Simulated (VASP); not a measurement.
VO2, 6 atoms in the cell. It takes space group P4_2/mnm (No. 136, tetragonal). Conventional cell: a = 4.584 Å, b = 4.584 Å, c = 2.838 Å, α = 90.00°, β = 90.00°, γ = 90.00°. V (site symmetry mmm) has 6 O at 1.92 to 1.94 Å within 2.5 Å. Within 2.6 Å of O (site symmetry m2m) lie 3 V at 1.92 to 1.94 Å and 1 O at 2.59 Å. 

| Quantity | Value |
| --- | --- |
| Program | VASP 6.6.1 |
| Task | single point |
| Functional | PBE |
| Potentials or basis | VASP PAW PBE potentials, release 64 (V_sv, O) |
| Cutoff | 600 eV |
| k mesh | 8 × 8 × 12 |
| Occupations | gaussian, width 0.1 eV |
| Spin | collinear spin, ferromagnetic start |
| Starting moments | [0.91, 0.91, 0.0, 0.0, 0.0, 0.0] μB |
| Dipole correction | no |
| Further INCAR settings | ALGO = Normal; EDIFF = 1e-06; NBANDS = 38 |

Potentials or basis: VASP PAW PBE potentials, release 64 (V_sv, O).

Run with:

```bash
$ cat potpaw_PBE.64/V_sv/POTCAR potpaw_PBE.64/O/POTCAR > POTCAR
$ mpirun -np 1 vasp_std > vasp.out
```

Hardware: 1 thread of Intel(R) Xeon(R) Platinum 8259CL CPU @ 2.50GHz (Skylake/Cascade Lake), on a shared host.

Estimate the wall time of this run.

It took 7.2 min on 1 thread of Intel(R) Xeon(R) Platinum 8259CL CPU @ 2.50GHz (Skylake/Cascade Lake), with other jobs on the host, peak memory 0.49 GiB. Counts: scf iterations 16, k points 105.
